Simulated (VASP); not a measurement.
Input of a VASP 6.6.1 run:

Contents of INCAR:

```
ALGO = Normal
EDIFF = 1E-7
EDIFFG = -0.025
ENCUT = 520
GGA = PE
GGA_COMPAT = F
IBRION = 2
ISIF = 2
ISMEAR = 0
KPAR = 2
LASPH = T
LCHARG = F
LREAL = Auto
LWAVE = F
NCORE = 2
NELECT = 290.0
NELM = 120
NELMIN = 4
NSW = 65
PREC = Accurate
SIGMA = 0.01
```

The input KPOINTS:

```
Automatic mesh
0
Gamma
  2 2 2
  0.5 0.5 0.5
```

Contents of POSCAR:

```
Ga16HN16
1.0
   -4.5484769755      4.5484769755      4.5484769755
    4.5484769755     -4.5484769755      4.5484769755
    4.5484769755      4.5484769755     -4.5484769755
Ga N H
16 16 1
Direct
    0.5005805476     -0.0010865011      0.5005805476
    0.4994878278      0.2500000000      0.2500000000
    0.5005805476      0.5005805476     -0.0010865011
    0.7516670488      0.7516670488      0.5010865011
    0.5010865011      0.7516670488      0.7516670488
    0.7483329512     -0.0005805476      0.2500000000
    0.7483329512      0.2500000000     -0.0005805476
   -0.0010865011      0.5005805476      0.5005805476
    0.7516670488      0.5010865011      0.7516670488
   -0.0005805476      0.7483329512      0.2500000000
    0.0005121722      0.0005121722      0.0005121722
    0.2500000000      0.2500000000      0.4994878278
   -0.0005805476      0.2500000000      0.7483329512
    0.2500000000      0.4994878278      0.2500000000
    0.2500000000      0.7483329512     -0.0005805476
    0.2500000000     -0.0005805476      0.7483329512
    0.7500000000      0.0000000000      0.5000000000
    0.7499021603      0.2500000000      0.2500000000
    0.7500000000      0.5000000000      0.0000000000
    0.0000000000      0.7500000000      0.5000000000
    0.7500978397      0.7500978397      0.7500978397
   -0.0039789671     -0.0039789671      0.2500000000
   -0.0039789671      0.2500000000     -0.0039789671
    0.2500000000      0.5039789671      0.5039789671
    0.0000000000      0.5000000000      0.7500000000
    0.2500000000      0.7499021603      0.2500000000
    0.2500000000     -0.0039789671     -0.0039789671
    0.5039789671      0.2500000000      0.5039789671
    0.2500000000      0.2500000000      0.7499021603
    0.5039789671      0.5039789671      0.2500000000
    0.5000000000      0.7500000000      0.0000000000
    0.5000000000      0.0000000000      0.7500000000
    0.2500000000      0.2500000000      0.2500000000
```

Potentials or basis: VASP PAW PBE potentials, release 64 (Ga_d, N, H).

Launch:

```console
$ cat potpaw_PBE.64/Ga_d/POTCAR potpaw_PBE.64/N/POTCAR potpaw_PBE.64/H/POTCAR > POTCAR
$ mpirun -np 4 vasp_std > vasp.out
```

(1) Estimate the energy gained by relaxing.

Results:

(1) 13.4 meV/atom.

Caveat: the cell carries a net charge on a neutralising background, which shifts energy and pressure; the cell differs from its parent crystal (with an interstitial atom).

The PBE relaxation behind this (33 atoms in its input) took 20 min of wall time on 4 MPI ranks of AMD EPYC 7R43 (Zen 3). The host was shared with other jobs, which can slow a run.
